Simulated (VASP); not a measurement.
Set up this calculation in VASP 6.6.1, as the native input.

```yaml
Task: single point
Functional: PBE
Dispersion: D3(BJ)
Potentials_or_basis: VASP PAW PBE potentials, release 64 (Ti_sv, Si)
Cutoff: 520 eV
k_mesh: 7 × 6 × 1
Occupations: gaussian, width 0.1 eV
Spin: no spin polarisation
Dipole_correction: yes
Further_INCAR_settings: ALGO = Normal; EDIFF = 1e-07; NBANDS = 67
```

The structure of Ti9Si lies in POSCAR:

```
Ti9Si
1.0
    4.4945043382      0.0000000000      0.0000000000
   -2.2472521691      4.7862921018      0.0000000000
    0.0000000000      0.0000000000     22.4132660637
Ti Si
9 1
Direct
    0.5255594000      0.0511188000      0.1784657349
    0.8306712800      0.6613425600      0.1953093904
    0.1357831600      0.2715663200      0.2121530459
    0.3562306800      0.7124613600      0.2795276677
    0.6645445056      0.3290253357      0.2959575213
    0.9709277949      0.9415834331      0.3131009545
    0.1918593660      0.3842771862      0.3807438705
    0.5022405383      0.0046866772      0.3942145273
    0.8055868414      0.6113259178      0.4155247181
    1.3055868414      0.8613259178      0.5404507326
```

One way to write it, as run:

INCAR

```
PREC = Accurate
ENCUT = 520
EDIFF = 1E-7
ISMEAR = 0
SIGMA = 0.1
LREAL = False
LASPH = True
NELM = 60
ALGO = Normal
ISIF = 2
LWAVE = False
LCHARG = False
LDIPOL = True
IDIPOL = 3
DIPOL = 0.5 0.5 0.321
GGA = PE
IVDW = 12
NBANDS = 67
```

KPOINTS

```
Automatic mesh
0
Gamma
  7 6 1
```

Potentials or basis: VASP PAW PBE potentials, release 64 (Ti_sv, Si).

Launch:

```console
$ cat potpaw_PBE.64/Ti_sv/POTCAR potpaw_PBE.64/Si/POTCAR > POTCAR
$ mpirun -np 1 vasp_std > vasp.out
```

It gave:

The largest force is 2.015 eV/Å. The band gap on the k mesh is zero (bands 56 and 57 overlap by 0.22 eV) and the dispersion energy per atom is -0.416 eV.

Run time: 25 min on 1 thread of Intel(R) Xeon(R) 6975P-C (Granite Rapids), with other jobs on the host, peak memory 0.81 GiB.
